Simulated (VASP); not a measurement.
# Si in VASP: single point with PBE+D3(BJ)

Aim: the single point of Si with PBE+D3(BJ).

Program: VASP 6.6.1. These are calculated values, not measurements. Logs are shortened: lines on timing, memory, paths and dates and some standing lists are left out, and cuts for length are marked.

### 1 The cell of the first run

The cell holds a slab with vacuum, 4 atoms: a = 3.847 Å, b = 3.847 Å, c = 18.445 Å, α = 90.00°, β = 90.00°, γ = 120.00°.

### 2 Single point, PBE+D3(BJ) (layers slid over each other)

INCAR reads:

```
SYSTEM = Si
PREC = Accurate
ENCUT = 400
EDIFF = 1E-6
ISMEAR = 0
SIGMA = 0.1
LREAL = .FALSE.
LASPH = .TRUE.
NELM = 120
ALGO = Normal
ISIF = 2
LWAVE = .FALSE.
LCHARG = .TRUE.
LDIPOL = .TRUE.
IDIPOL = 3
DIPOL = 0.5 0.5 0.385
GGA = PE
IVDW = 12
LELF = .TRUE.
LVHAR = .TRUE.
LVACPOTAV = .TRUE.
NBANDS = 16
GGA_COMPAT = .FALSE.
NELMDL = -8
```

KPOINTS reads:

```
regular mesh
0
G
  9 9 1
  0 0 0
```

POSCAR reads:

```
Si
1.0
    3.8472023606      0.0000000000      0.0000000000
   -1.9236011803      3.3317749778      0.0000000000
    0.0000000000      0.0000000000     18.4446971381
Si
4
Direct
    0.3333333333      0.6666666667      0.2695814700
    0.6666666667      0.3333333333      0.2439725611
    0.8333333333      0.6666666667      0.5256089089
    0.5000000000      1.0000000000      0.5000000000
```

Potentials or basis: VASP PAW PBE potentials, release 64 (Si).

Command:

```console
$ cat potpaw_PBE.64/Si/POTCAR > POTCAR
$ mpirun -np 1 vasp_std > vasp.out
```

OUTCAR:

```text
SYSTEM = Si
   PREC = Accurate
   ENCUT = 400
   EDIFF = 1E-6
   ISMEAR = 0
   LREAL = .FALSE.
   LASPH = .TRUE.
   NELM = 120
   ISIF = 2
   GGA = PE
   IVDW = 12
   NELMDL = -8
 IVDW          = 12

 ion  position               nearest neighbor table
   1  0.333  0.667  0.270-   2 2.27   2 2.27   2 2.27
   2  0.667  0.333  0.244-   1 2.27   1 2.27   1 2.27
   3  0.833  0.667  0.526-   4 2.27   4 2.27   4 2.27
   4  0.500  0.000  0.500-   3 2.27   3 2.27   3 2.27

  LATTYP: Found a hexagonal cell.
 ALAT       =     3.8472023606
 C/A-ratio  =     4.7943142599

  Lattice vectors:

 A1 = (   3.8472023606,   0.0000000000,   0.0000000000)
 A2 = (  -1.9236011803,   3.3317749778,   0.0000000000)
 A3 = (   0.0000000000,   0.0000000000,  18.4446971381)

Analysis of symmetry for initial positions (statically):
=====================================================================
 Subroutine PRICEL returns:
 Original cell was already a primitive cell.

 Routine SETGRP: Setting up the symmetry group for a
 hexagonal supercell.

 Subroutine GETGRP returns: Found  2 space group operations
 (whereof  2 operations were pure point group operations)
 out of a pool of 24 trial point group operations.

The static configuration has the point symmetry C_1h.

Analysis of symmetry for dynamics (positions and initial velocities):
=====================================================================
 Subroutine PRICEL returns:
 Original cell was already a primitive cell.

 Routine SETGRP: Setting up the symmetry group for a
 hexagonal supercell.

 Subroutine GETGRP returns: Found  2 space group operations
 (whereof  2 operations were pure point group operations)
 out of a pool of 24 trial point group operations.

The dynamic configuration has the point symmetry C_1h.

 Subroutine INISYM returns: Found  2 space group operations
 (whereof  2 operations are pure point group operations),
 and found     1 'primitive' translations

----------------------------------------------------------------------------------------

                                     Primitive cell

  volume of cell :     236.4244

  direct lattice vectors                    reciprocal lattice vectors
     3.847202361  0.000000000  0.000000000     0.259929140  0.150070159  0.000000000
    -1.923601180  3.331774978  0.000000000     0.000000000  0.300140318  0.000000000
     0.000000000  0.000000000 18.444697138     0.000000000  0.000000000  0.054216125

  length of vectors
     3.847202361  3.847202361 18.444697138     0.300140318  0.300140318  0.054216125

  position of ions in fractional coordinates (direct lattice)
     0.333333333  0.666666667  0.269581470
     0.666666667  0.333333333  0.243972561
     0.833333333  0.666666667  0.525608909
     0.500000000  0.000000000  0.500000000

  ion indices of the primitive-cell ions
   primitive index   ion index
                 1           1
                 2           2
                 3           3
                 4           4

----------------------------------------------------------------------------------------

 KPOINTS: regular mesh

Automatic generation of k-mesh.
 Grid dimensions read from file:
 generate k-points for:    9    9    1

 Generating k-lattice:

  Cartesian coordinates                     Fractional coordinates (reciprocal lattice)
     0.028881016  0.016674462  0.000000000     0.111111111  0.000000000  0.000000000
     0.000000000  0.033348924  0.000000000     0.000000000  0.111111111  0.000000000
     0.000000000  0.000000000  0.054216125     0.000000000  0.000000000  1.000000000

  Length of vectors
     0.033348924  0.033348924  0.054216125

  Shift w.r.t. Gamma in fractional coordinates (k-lattice)
     0.000000000  0.000000000  0.000000000

 Subroutine IBZKPT returns following result:
 ===========================================

 Found     25 irreducible k-points:

 Following reciprocal coordinates:
            Coordinates               Weight
  0.000000  0.000000  0.000000      1.000000
  0.111111  0.000000  0.000000      4.000000
  0.000000  0.111111  0.000000      2.000000
  0.222222  0.000000  0.000000      4.000000
  0.000000  0.222222  0.000000      2.000000
  0.333333  0.000000  0.000000      4.000000
[... 16 lines left out ...]
 -0.222222 -0.444444  0.000000      4.000000
  0.444444  0.333333  0.000000      4.000000
   k-points           NKPTS =     25   k-points in BZ     NKDIM =     25   number of bands    NBANDS=     16
   number of dos      NEDOS =    301   number of ions     NIONS =      4
   total plane-waves  NPLWV =  94080
   dimension x,y,z NGX =    28 NGY =   28 NGZ =  120
   dimension x,y,z NGXF=    56 NGYF=   56 NGZF=  240
   ions per type =               4
   NGX,Y,Z   is equivalent  to a cutoff of  12.10, 12.10, 10.82 a.u.
   NGXF,Y,Z  is equivalent  to a cutoff of  24.20, 24.20, 21.63 a.u.
 SYSTEM =  Si
   PREC   = accura    normal or accurate (medium, high low for compatibility)
   ISTART =      0    job   : 0-new  1-cont  2-samecut
   ICHARG =      2    charge: 1-file 2-atom 10-const
   ISPIN  =      1    spin polarized calculation?
   LNONCOLLINEAR =      F non collinear calculations
   LSORBIT =      F    spin-orbit coupling
   LASPH  =      T    aspherical Exc in radial PAW
   ENCUT  =  400.0 eV  29.40 Ry    5.42 a.u.   6.27  6.27 30.08*2*pi/ulx,y,z
   NELM   =    120;   NELMIN=  2; NELMDL= -8     # of ELM steps
   EDIFF  = 0.1E-05   stopping-criterion for ELM
   LREAL  =      F    real-space projection
[... 7 lines left out ...]
   TEBEG  =    0.0;   TEEND  =   0.0 temperature during run
   PSTRESS=    0.0 pullay stress
   NELECT =      16.0000    total number of electrons
   NUPDOWN=      -1.0000    fix difference up-down
   EMIN   =  10.00;   EMAX   =-10.00  energy-range for DOS
   EFERMI =   0.00;   METHOD = LEGACY
   ISMEAR =     0;   SIGMA  =   0.10  broadening in eV -4-tet -1-fermi 0-gaus
   EFERMI_NEDOS =   21; number of points for ismear=-14 and -15
   IALGO  =     38    algorithm
   IMIX   =      4    mixing-type and parameters
     AMIX     =   0.40;   BMIX     =  1.00
     AMIX_MAG =   1.60;   BMIX_MAG =  1.00
  volume/ion in A,a.u.               =      59.11       398.87
  Fermi-wavevector in a.u.,A,eV,Ry     =   0.667141  1.260713  6.055636  0.445077
  Thomas-Fermi vector in A             =   1.741657
   LORBIT       =      0    0 simple, 1 ext, 2 COOP (PROOUT), +10 PAW based schemes
   GGA     = PE    functional components
   LHFCALC =     F    Hartree Fock is set to
   AEXX    =    0.0000 exact exchange contribution
   IVDW    =    12    specifies the selected vdW correction
   LEPSILON=     F    determine dielectric tensor
   LRPA    =     F    only Hartree local field effects (RPA)
 non-spin polarized calculation
 Gauss-broadening in eV      SIGMA  =   0.10
  energy-cutoff  :      400.00
  volume of cell :      236.42
 maximum number of plane-waves:      4311
 NGX is ok and might be reduce to    28

 dipolmoment           0.000000      0.000000     -0.000006 electrons x Angstroem

 number of electron      16.0000000 magnetization

 dipolmoment           0.000000      0.000000      0.001181 electrons x Angstroem

 Free energy of the ion-electron system (eV)
  ---------------------------------------------------
  ext. energy  EPLUGINS =         0.00000000
  ---------------------------------------------------
  free energy    TOTEN  =       -19.15666526 eV

  energy without entropy =      -19.15612007  energy(sigma->0) =      -19.15639266

 E-fermi :  -0.9988     XC(G=0):  -4.2655

 val. band max:       -1.1265370259   @ k =   0.3333   0.3333   0.0000
 cond. band min:      -0.8710659052   @ k =   0.3333   0.3333   0.0000
 fundamental gap:      0.2554711207
 Fermi energy:        -0.9988023820

 k-point     1 :       0.0000    0.0000    0.0000
  band No.  band energies     occupation
      1     -12.1280      2.00000
      2     -12.0685      2.00000
      3      -4.5058      2.00000
      4      -3.8917      2.00000
      5      -2.1895      2.00000
      6      -2.1876      2.00000
[... 8 lines left out ...]
     15       2.0657      0.00000
     16       2.4138      0.00000

 k-point     2 :       0.1111    0.0000    0.0000
  band No.  band energies     occupation
      1     -11.9823      2.00000
      2     -11.9231      2.00000
      3      -4.4009      2.00000
      4      -3.8320      2.00000
      5      -3.1606      2.00000
      6      -3.1008      2.00000
[... 8 lines left out ...]
     15       2.5717      0.00000
     16       2.5869      0.00000

 k-point     3 :       0.0000    0.1111    0.0000
  band No.  band energies     occupation
      1     -11.9823      2.00000
      2     -11.9231      2.00000
      3      -4.3994      2.00000
      4      -3.8348      2.00000
      5      -3.1523      2.00000
      6      -3.1081      2.00000
[... 8 lines left out ...]
     15       2.5614      0.00000
     16       2.5917      0.00000

 k-point     4 :       0.2222    0.0000    0.0000
  band No.  band energies     occupation
      1     -11.5514      2.00000
      2     -11.4930      2.00000
      3      -5.0438      2.00000
      4      -4.9787      2.00000
      5      -3.8171      2.00000
      6      -3.2533      2.00000
[... 8 lines left out ...]
     15       3.8664      0.00000
     16       3.8794      0.00000
[... 324 lines left out ...]
 k-point    22 :       0.3333    0.2222    0.0000
  band No.  band energies     occupation
      1      -9.6316      2.00000
      2      -9.5808      2.00000
      3      -8.0799      2.00000
      4      -8.0333      2.00000
      5      -5.0657      2.00000
      6      -5.0270      2.00000
[... 8 lines left out ...]
     15       4.6535      0.00000
     16       5.1135      0.00000

 k-point    23 :      -0.2222   -0.4444    0.0000
  band No.  band energies     occupation
      1      -9.6282      2.00000
      2      -9.5842      2.00000
      3      -8.0795      2.00000
      4      -8.0337      2.00000
      5      -5.0677      2.00000
      6      -5.0250      2.00000
[... 8 lines left out ...]
     15       4.6477      0.00000
     16       5.1368      0.00000

 k-point    24 :       0.4444    0.3333    0.0000
  band No.  band energies     occupation
      1      -9.6322      2.00000
      2      -9.5803      2.00000
      3      -8.0739      2.00000
      4      -8.0393      2.00000
      5      -5.0634      2.00000
      6      -5.0292      2.00000
[... 8 lines left out ...]
     15       4.6236      0.00000
     16       5.1518      0.00000

 [... further k-points ...]

------------------------ aborting loop because EDIFF is reached ----------------------------------------

 Edisp (eV)   -0.92879

 E8    (eV) :    -0.3933

  FORCE on cell =-STRESS in cart. coord.  units (eV):
  Direction    XX          YY          ZZ          XY          YZ          ZX
  --------------------------------------------------------------------------------------
  -------------------------------------------------------------------------------------
  Total      -0.13418    -0.11472    -0.74610     0.00000     0.01397     0.00000
  in kB      -0.90927    -0.77739    -5.05610     0.00000     0.09469     0.00000
  external pressure =       -2.25 kB  Pullay stress =        0.00 kB

 VOLUME and BASIS-vectors are now :
 -----------------------------------------------------------------------------
  energy-cutoff  :      400.00
  volume of cell :      236.42
      direct lattice vectors                 reciprocal lattice vectors
     3.847202361  0.000000000  0.000000000     0.259929140  0.150070159  0.000000000
    -1.923601180  3.331774978  0.000000000     0.000000000  0.300140318  0.000000000
     0.000000000  0.000000000 18.444697138     0.000000000  0.000000000  0.054216125

 POSITION                                       TOTAL-FORCE (eV/Angst)
 -----------------------------------------------------------------------------------
     -0.00000      2.22118      4.97235         0.000000      0.000934      0.116739
      1.92360      1.11059      4.50000         0.000000     -0.003392      0.044001
      1.92360      2.22118      9.69470         0.000000      0.004066     -0.037180
      1.92360      0.00000      9.22235        -0.000000     -0.001608     -0.123560
 -----------------------------------------------------------------------------------
    total drift:                                0.000000     -0.000000      0.000020

  FREE ENERGIE OF THE ION-ELECTRON SYSTEM (eV)
  ---------------------------------------------------
  free  energy   TOTEN  =       -20.0854528611 eV

  energy  without entropy=      -20.0849076673  energy(sigma->0) =      -20.08518026

 vacuum level on the upper side and lower side of the slab         3.617         3.600
```

Run time: 2.3 min. Hardware: 1 thread of Intel Xeon 8481C, shared host; peak memory 0.3 GiB.

What came out:

* Free energy: -20.0855 eV
* Largest force: 0.124 eV/Å
* Band gap on the k mesh: 0.26 eV
* Dispersion energy per atom: -0.232 eV

Forces on the atoms (eV/Å):
```
Si   0.000  0.001  0.117
Si   0.000 -0.003  0.044
Si   0.000  0.004 -0.037
Si   0.000 -0.002 -0.124
```

Caveat: the cell differs from its parent crystal (layers slid over each other).
